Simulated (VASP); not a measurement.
Here is a VASP 6.6.1 calculation.

File INCAR:

```
ALGO = Normal
EDIFF = 1E-6
ENCUT = 600
GGA = PE
GGA_COMPAT = False
ISIF = 2
ISMEAR = 0
LASPH = True
LCHARG = False
LMAXMIX = 4
LNONCOLLINEAR = True
LORBIT = 11
LREAL = False
LWAVE = False
MAGMOM = 0 0 1.8 0 0 1.8
NBANDS = 30
NELM = 200
PREC = Accurate
SIGMA = 0.1
```

Contents of KPOINTS:

```
k-points
0
Gamma
  4 4 2
```

POSCAR

```
Co
1.0
    2.5037797285      0.0000000000      0.0000000000
   -1.2518898642      2.1683368501      0.0000000000
    0.0000000000      0.0000000000      4.0637733208
Co
2
Direct
    0.3333333330      0.6666666670      0.2500000000
    0.6666666670      0.3333333330      0.7500000000
```

Potentials or basis: VASP PAW PBE potentials, release 64 (Co).

Launch:

```sh
$ cat potpaw_PBE.64/Co/POTCAR > POTCAR
$ mpirun -np 1 vasp_ncl > vasp.out
```

Problem. What does it give for the pressure?

Solution. -2.4 GPa.

Problem. Estimate the band gap on the k mesh.

Solution. Zero (bands 18 and 19 overlap by 2.16 eV).

Problem. Estimate the net moment.

Solution. 3.37 μB per cell.

Stress tensor (GPa, compression positive):
```
-3.68  0.00  0.00
 0.00 -3.68  0.00
 0.00  0.00  0.02
```

Caveat: the k points lie up to 0.77 Å⁻¹ apart, too coarse for converged energies and pressures of a metal.

The PBE single point behind this (2 atoms in its input) took 78 s of wall time on one MPI rank of Intel Xeon 8481C. The host was shared with other jobs, which can slow a run.
